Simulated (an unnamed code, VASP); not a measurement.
# Nb2Sn2S: VASP beside the unnamed code

INCAR

```
PREC     = Accurate       # precision mode
ENCUT    = 600            # plane-wave cutoff, eV
EDIFF    = 1E-6           # SCF threshold, eV
ISMEAR   = 0              # smearing method
SIGMA    = 0.1            # smearing width, eV
LREAL    = False          # projectors in reciprocal space
LASPH    = True           # aspherical terms in the spheres
NELM     = 80             # most SCF steps
ALGO     = Normal         # electronic algorithm
ISIF     = 3              # what is computed and relaxed
LWAVE    = False          # write WAVECAR
LCHARG   = False          # write CHGCAR
GGA      = PE             # functional
IBRION   = 2              # ionic algorithm
NSW      = 90             # ionic steps
EDIFFG   = -0.04          # ionic threshold
```

File KPOINTS:

```
regular mesh
0
Gamma
  6 6 6
```

POSCAR

```
Nb2Sn2S
1.0
   -2.1958422000      2.1958422000      5.8516619000
    2.1958422000     -2.1958422000      5.8516619000
    2.1958422000      2.1958422000     -5.8516619000
Nb Sn S
2 2 1
Direct
    0.3750000000      0.3750000000      0.0000000000
    0.6250000000      0.6250000000      0.0000000000
    0.7500000000      0.2500000000      0.5000000000
    0.2500000000      0.7500000000      0.5000000000
    0.0000000000      0.0000000000      0.0000000000
```

Input for the unnamed code:

```yaml
crystal:
  lattice:
    - [-2.1958422, 2.1958422, 5.8516619]
    - [2.1958422, -2.1958422, 5.8516619]
    - [2.1958422, 2.1958422, -5.8516619]
  atoms:
    - { symbol: Nb, position: [0.375, 0.375, 0.0] }
    - { symbol: Nb, position: [0.625, 0.625, 0.0] }
    - { symbol: Sn, position: [0.75, 0.25, 0.5] }
    - { symbol: Sn, position: [0.25, 0.75, 0.5] }
    - { symbol: S, position: [0.0, 0.0, 0.0] }
basis:
  ecutwfc: 420
kpoints:
  mp_grid: { grid: [6, 6, 6] }
hamiltonian:
  xc: pbe
scf:
  occupations: { method: gaussian, width: 0.1 }
  lower_state_search: "off"
output:
  forces: true
  stress: true
  eigenvalues: true
relax:
  adjacent_minimum: "off"
  f_tol: 0.04
  max_steps: 70
  cell: { stress_tol: 0.4 }
```

Change from the starting cell: species swapped into the YMn2Si2 type (I4/mmm, No. 139).

Alike in both runs: task relaxation of cell and atoms; functional PBE; k mesh 6 × 6 × 6; occupations gaussian, width 0.1 eV; no spin polarisation.

|  | VASP | unnamed code |
| --- | --- | --- |
| version | VASP 6.6.1 | unnamed code |
| potentials or method | VASP PAW PBE potentials, release 64 (Nb_sv, Sn_d, S) | scalar-relativistic, plane waves, PAW |
| plane-wave cutoff (eV) | 600 | 420 |
| valence electrons in the cell | 60 | 60 |

|  | VASP | unnamed code | unnamed code less VASP |
| --- | --- | --- | --- |
| gap on the k mesh at the Fermi level, each at its own relaxed structure (eV) | none | none | - |
| relaxed volume (Å³/atom) | 21.51 | 21.53 | +0.019 |
| relaxed length of the cell vector where the two differ most in proportion (Å) | 7.500 | 7.493 | -0.0066 |

A gap of «none» marks a metal or a gap that the smearing closes.

How long it took:

|  | VASP | unnamed code |
| --- | --- | --- |
| wall time | not given | 62 s |
| run on | 1 core | 1 thread |
| processor | Intel Xeon 6975P-C (Granite Rapids) | Arm Neoverse V2 |
| launch command | `mpirun -np 1 vasp_std > vasp.out` | `dft run input.yaml --threads 1 --pin off --max-ram 2560MiB --backend cpu --events-out ev --progress --plain --runs-dir out` |

Each time is that of a single run on a shared host, so it is rough. The unnamed code's time covers its whole relaxation, of 10 steps. The unnamed code was a development build.
